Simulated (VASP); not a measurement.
# Nd2CdC2 (I4/mmm) in VASP: further runs

Runs on Nd2CdC2. Level: PBE. Tasks: single point.

Program: VASP 6.6.1. These are calculated values, not measurements. Logs are shortened: lines on timing, memory, paths and dates and some standing lists are left out, and cuts for length are marked.

## 1. The cell of the first run

It takes space group I4/mmm (No. 139, tetragonal). The conventional cell has a = 3.813 Å, b = 3.813 Å, c = 13.612 Å, α = 90.00°, β = 90.00°, γ = 90.00°. Nd (site symmetry 4mm) has 5 C at 2.46 to 2.70 Å within 3.2 Å. Within 2.9 Å of Cd (site symmetry 4/mmm) lie 2 C at 2.18 Å. Within 2.9 Å of C (site symmetry 4mm) lie 1 Cd at 2.18 Å and 5 Nd at 2.46 to 2.70 Å.

The cell was generated, and may not be a known phase.

## 2. Single point, PBE

INCAR

```
PREC = Accurate ; ENCUT = 600
EDIFF = 1E-6 ; ISMEAR = 0
SIGMA = 0.2 ; LREAL = F
LASPH = T ; NELM = 200
ALGO = Normal ; ISIF = 2
LWAVE = F ; LCHARG = F
GGA = PE ; NBANDS = 29
GGA_COMPAT = F ; LMAXMIX = 6
```

KPOINTS

```
Automatic mesh
0
Gamma
  6 6 6
```

POSCAR

```
Nd2CdC2
1.0
   -1.9066827580      1.9066827580      6.8058499042
    1.9066827580     -1.9066827580      6.8058499042
    1.9066827580      1.9066827580     -6.8058499042
Nd Cd C
2 1 2
Direct
    0.3407959224      0.3407959224      0.0000000000
    0.6592040776      0.6592040776      0.0000000000
    0.0000000000      0.0000000000      0.0000000000
    0.1601105211      0.1601105211      0.0000000000
    0.8398894789      0.8398894789      0.0000000000
```

Potentials or basis: VASP PAW PBE potentials, release 64 (Nd_3, Cd, C), 4f in core.

On the command line:

```sh
> cat potpaw_PBE.64/Nd_3/POTCAR potpaw_PBE.64/Cd/POTCAR potpaw_PBE.64/C/POTCAR > POTCAR
> mpirun -np 1 vasp_std > vasp.out
```

OUTCAR:

```text
PREC = Accurate
   ENCUT = 600
   EDIFF = 1E-6
   ISMEAR = 0
   LREAL = F
   LASPH = T
   NELM = 200
   ISIF = 2
   GGA = PE

 ion  position               nearest neighbor table
   1  0.341  0.341  0.000-   4 2.46   5 2.70   5 2.70   5 2.70   5 2.70   3 3.46   3 3.46   3 3.46
                             3 3.46   2 3.66   2 3.66   2 3.66   2 3.66
   2  0.659  0.659  0.000-   5 2.46   4 2.70   4 2.70   4 2.70   4 2.70   3 3.46   3 3.46   3 3.46
                             3 3.46   1 3.66   1 3.66   1 3.66   1 3.66
   3  0.000  0.000  0.000-   4 2.18   5 2.18   2 3.46   1 3.46   2 3.46   2 3.46   2 3.46   1 3.46
                             1 3.46   1 3.46
   4  0.160  0.160  0.000-   3 2.18   1 2.46   2 2.70   2 2.70   2 2.70   2 2.70
   5  0.840  0.840  0.000-   3 2.18   2 2.46   1 2.70   1 2.70   1 2.70   1 2.70

  LATTYP: Found a body centered tetragonal cell.
 ALAT       =     3.8133655160
 C/A-ratio  =     3.5694715734

  Lattice vectors:

 A1 = (  -1.9066827580,   1.9066827580,   6.8058499042)
 A2 = (   1.9066827580,  -1.9066827580,   6.8058499042)
 A3 = (   1.9066827580,   1.9066827580,  -6.8058499042)

Analysis of symmetry for initial positions (statically):
=====================================================================
 Subroutine PRICEL returns:
 Original cell was already a primitive cell.

 Routine SETGRP: Setting up the symmetry group for a
 body centered tetragonal supercell.

 Subroutine GETGRP returns: Found 16 space group operations
 (whereof 16 operations were pure point group operations)
 out of a pool of 16 trial point group operations.

The static configuration has the point symmetry D_4h.

Analysis of symmetry for dynamics (positions and initial velocities):
=====================================================================
 Subroutine PRICEL returns:
 Original cell was already a primitive cell.

 Routine SETGRP: Setting up the symmetry group for a
 body centered tetragonal supercell.

 Subroutine GETGRP returns: Found 16 space group operations
 (whereof 16 operations were pure point group operations)
 out of a pool of 16 trial point group operations.

The dynamic configuration has the point symmetry D_4h.

 Subroutine INISYM returns: Found 16 space group operations
 (whereof 16 operations are pure point group operations),
 and found     1 'primitive' translations

----------------------------------------------------------------------------------------

                                     Primitive cell

  volume of cell :      98.9690

  direct lattice vectors                    reciprocal lattice vectors
    -1.906682758  1.906682758  6.805849904     0.000000000  0.262235549  0.073466210
     1.906682758 -1.906682758  6.805849904     0.262235549  0.000000000  0.073466210
     1.906682758  1.906682758 -6.805849904     0.262235549  0.262235549  0.000000000

  length of vectors
     7.320551291  7.320551291  7.320551291     0.272332090  0.272332090  0.370857070

  position of ions in fractional coordinates (direct lattice)
     0.340795922  0.340795922  0.000000000
     0.659204078  0.659204078  0.000000000
     0.000000000  0.000000000  0.000000000
     0.160110521  0.160110521  0.000000000
     0.839889479  0.839889479  0.000000000

  ion indices of the primitive-cell ions
   primitive index   ion index
                 1           1
                 2           2
                 3           3
                 4           4
                 5           5

----------------------------------------------------------------------------------------

 KPOINTS: Automatic mesh

Automatic generation of k-mesh.
 Grid dimensions read from file:
 generate k-points for:    6    6    6

 Generating k-lattice:

  Cartesian coordinates                     Fractional coordinates (reciprocal lattice)
     0.000000000  0.043705925  0.012244368     0.166666667  0.000000000 -0.000000000
     0.043705925  0.000000000  0.012244368     0.000000000  0.166666667 -0.000000000
     0.043705925  0.043705925  0.000000000     0.000000000  0.000000000  0.166666667

  Length of vectors
     0.045388682  0.045388682  0.061809512

  Shift w.r.t. Gamma in fractional coordinates (k-lattice)
     0.000000000  0.000000000  0.000000000

 Subroutine IBZKPT returns following result:
 ===========================================

 Found     30 irreducible k-points:

 Following reciprocal coordinates:
            Coordinates               Weight
  0.000000  0.000000  0.000000      1.000000
  0.166667  0.000000 -0.000000      8.000000
  0.333333 -0.000000  0.000000      8.000000
  0.500000 -0.000000  0.000000      4.000000
  0.166667  0.166667  0.000000      8.000000
  0.333333  0.166667  0.000000     16.000000
[... 16 lines left out ...]
 -0.333333 -0.333333  0.166667      8.000000
 -0.166667 -0.333333  0.166667      8.000000
 [... further k-points ...]
   k-points           NKPTS =     30   k-points in BZ     NKDIM =     30   number of bands    NBANDS=     29
   number of dos      NEDOS =    301   number of ions     NIONS =      5
   total plane-waves  NPLWV = 216000
   dimension x,y,z NGX =    60 NGY =   60 NGZ =   60
   dimension x,y,z NGXF=   120 NGYF=  120 NGZF=  120
   ions per type =               2   1   2
   NGX,Y,Z   is equivalent  to a cutoff of  13.63, 13.63, 13.63 a.u.
   NGXF,Y,Z  is equivalent  to a cutoff of  27.25, 27.25, 27.25 a.u.
 SYSTEM =  unknown system
   PREC   = accura    normal or accurate (medium, high low for compatibility)
   ISTART =      0    job   : 0-new  1-cont  2-samecut
   ICHARG =      2    charge: 1-file 2-atom 10-const
   ISPIN  =      1    spin polarized calculation?
   LNONCOLLINEAR =      F non collinear calculations
   LSORBIT =      F    spin-orbit coupling
   LASPH  =      T    aspherical Exc in radial PAW
   ENCUT  =  600.0 eV  44.10 Ry    6.64 a.u.  14.62 14.62 14.62*2*pi/ulx,y,z
   NELM   =    200;   NELMIN=  2; NELMDL= -5     # of ELM steps
   EDIFF  = 0.1E-05   stopping-criterion for ELM
   LREAL  =      F    real-space projection
   EDIFFG = 0.1E-04   stopping-criterion for IOM
   NSW    =      0    number of steps for IOM
   IBRION =     -1    ionic relax: 0-MD 1-quasi-New 2-CG
   NFREE  =      0    steps in history (QN), initial steepest desc. (CG)
   ISIF   =      2    stress and relaxation
   ISYM   =      2    0-nonsym 1-usesym 2-fastsym
   POTIM  = 0.5000    time-step for ionic-motion
   TEBEG  =    0.0;   TEEND  =   0.0 temperature during run
   PSTRESS=    0.0 pullay stress
   NELECT =      42.0000    total number of electrons
   NUPDOWN=      -1.0000    fix difference up-down
   EMIN   =  10.00;   EMAX   =-10.00  energy-range for DOS
   EFERMI =   0.00;   METHOD = LEGACY
   ISMEAR =     0;   SIGMA  =   0.20  broadening in eV -4-tet -1-fermi 0-gaus
   EFERMI_NEDOS =   21; number of points for ismear=-14 and -15
   IALGO  =     38    algorithm
   IMIX   =      4    mixing-type and parameters
     AMIX     =   0.40;   BMIX     =  1.00
     AMIX_MAG =   1.60;   BMIX_MAG =  1.00
  volume/ion in A,a.u.               =      19.79       133.58
  Fermi-wavevector in a.u.,A,eV,Ry     =   1.230245  2.324825 20.592446  1.513502
  Thomas-Fermi vector in A             =   2.365101
   LORBIT       =      0    0 simple, 1 ext, 2 COOP (PROOUT), +10 PAW based schemes
   GGA     = PE    functional components
   LHFCALC =     F    Hartree Fock is set to
   AEXX    =    0.0000 exact exchange contribution
   IVDW    =     0    specifies the selected vdW correction
   LEPSILON=     F    determine dielectric tensor
   LRPA    =     F    only Hartree local field effects (RPA)
 non-spin polarized calculation
 Gauss-broadening in eV      SIGMA  =   0.20
  energy-cutoff  :      600.00
  volume of cell :       98.97
 maximum number of plane-waves:      3323
 NGX is ok and might be reduce to    60
   NGX = 29   NGY = 29   NGZ = 29

 number of electron      41.9999999 magnetization

 Free energy of the ion-electron system (eV)
  ---------------------------------------------------
  ext. energy  EPLUGINS =         0.00000000
  ---------------------------------------------------
  free energy    TOTEN  =       -28.18856720 eV

  energy without entropy =      -28.13470321  energy(sigma->0) =      -28.16163520

 E-fermi :   3.3322     XC(G=0): -10.5468

 val. band max:        3.3159619834   @ k =   0.5000   0.1667   0.0000
 cond. band min:       3.3332035475   @ k =   0.5000   0.3333   0.0000
 fundamental gap:      0.0172415641
 Fermi energy:         3.3322335165

 k-point     1 :       0.0000    0.0000    0.0000
  band No.  band energies     occupation
      1     -33.4023      2.00000
      2     -33.3059      2.00000
      3     -15.0849      2.00000
      4     -14.5203      2.00000
      5     -14.4543      2.00000
      6     -14.4543      2.00000
[... 21 lines left out ...]
     28       7.7011      0.00000
     29       7.7013      0.00000

 k-point     2 :       0.1667    0.0000   -0.0000
  band No.  band energies     occupation
      1     -33.3887      2.00000
      2     -33.3051      2.00000
      3     -15.0656      2.00000
      4     -14.7245      2.00000
      5     -14.4205      2.00000
      6     -14.3961      2.00000
[... 21 lines left out ...]
     28       7.8988      0.00000
     29       8.9702      0.00000

 k-point     3 :       0.3333   -0.0000    0.0000
  band No.  band energies     occupation
      1     -33.3567      2.00000
      2     -33.3083      2.00000
      3     -15.0789      2.00000
      4     -14.9964      2.00000
      5     -14.5214      2.00000
      6     -14.4195      2.00000
[... 21 lines left out ...]
     28       8.3402      0.00000
     29       8.8762      0.00000

 k-point     4 :       0.5000   -0.0000    0.0000
  band No.  band energies     occupation
      1     -33.3266      2.00000
      2     -33.3240      2.00000
      3     -15.1273      2.00000
      4     -15.1186      2.00000
      5     -14.5138      2.00000
      6     -14.4812      2.00000
[... 597 lines left out ...]
     28       8.5736      0.00000
     29       8.6411      0.00000

 k-point    23 :      -0.3333   -0.3333    0.1667
  band No.  band energies     occupation
      1     -33.3743      2.00000
      2     -33.3053      2.00000
      3     -15.0085      2.00000
      4     -14.7748      2.00000
      5     -14.5761      2.00000
      6     -14.3680      2.00000
[... 21 lines left out ...]
     28       8.4812      0.00000
     29       8.5594      0.00000

 k-point    24 :      -0.1667   -0.3333    0.1667
  band No.  band energies     occupation
      1     -33.3875      2.00000
      2     -33.3064      2.00000
      3     -15.0402      2.00000
      4     -14.7446      2.00000
      5     -14.4222      2.00000
      6     -14.4130      2.00000
[... 21 lines left out ...]
     28       8.4877      0.00000
     29       8.9580      0.00000

 [... further k-points ...]

------------------------ aborting loop because EDIFF is reached ----------------------------------------

  FORCE on cell =-STRESS in cart. coord.  units (eV):
  Direction    XX          YY          ZZ          XY          YZ          ZX
  --------------------------------------------------------------------------------------
  -------------------------------------------------------------------------------------
  Total        0.2328165      0.2328165      0.6758776      0.0000000     -0.0000000     -0.0000000
  in kB        3.7689904      3.7689904     10.9415630      0.0000000     -0.0000000     -0.0000000
  external PRESSURE =       6.1598480 kB  Pullay stress =       0.0000000 kB

 VOLUME and BASIS-vectors are now :
 -----------------------------------------------------------------------------
  energy-cutoff  :      600.00
  volume of cell :       98.97
      direct lattice vectors                 reciprocal lattice vectors
    -1.906682758  1.906682758  6.805849904     0.000000000  0.262235549  0.073466210
     1.906682758 -1.906682758  6.805849904     0.262235549  0.000000000  0.073466210
     1.906682758  1.906682758 -6.805849904     0.262235549  0.262235549  0.000000000

 POSITION                                       TOTAL-FORCE (eV/Angst)
 -----------------------------------------------------------------------------------
      0.00000      0.00000      4.63881         0.000000      0.000000      0.035930
      0.00000      0.00000      8.97289        -0.000000     -0.000000     -0.035930
      0.00000      0.00000      0.00000        -0.000000     -0.000000      0.000000
      0.00000      0.00000      2.17938         0.000000     -0.000000      0.053694
      0.00000      0.00000     11.43232         0.000000      0.000000     -0.053694
 -----------------------------------------------------------------------------------
    total drift:                               -0.000000      0.000000      0.000000

  FREE ENERGIE OF THE ION-ELECTRON SYSTEM (eV)
  ---------------------------------------------------
  free  energy   TOTEN  =       -28.1885671990 eV

  energy  without entropy=      -28.1347032052  energy(sigma->0) =      -28.16163520
```

Run time: 8.6 min. Hardware: 1 thread of Intel Xeon Platinum 8175M at 2.50GHz (Skylake/Cascade Lake), shared host; peak memory 0.53 GiB.

Results:

- Free energy: -28.1886 eV
- Pressure: 0.6 GPa
- Largest force: 0.054 eV/Å
- Band gap on the k mesh: zero (bands 21 and 22 overlap by 0.97 eV)

Forces on the atoms (eV/Å):
```
Nd   0.000  0.000  0.036
Nd   0.000  0.000 -0.036
Cd   0.000  0.000  0.000
C    0.000  0.000  0.054
C    0.000  0.000 -0.054
```

Caveat: spin-orbit coupling is left out, which moves the levels of the heavy elements; the 4f electrons are frozen in the core, so they carry no moment and show no levels. Spin polarisation is off, so any magnetic state and its effect on volume and gap are missing.

[end of part 1 of 2]
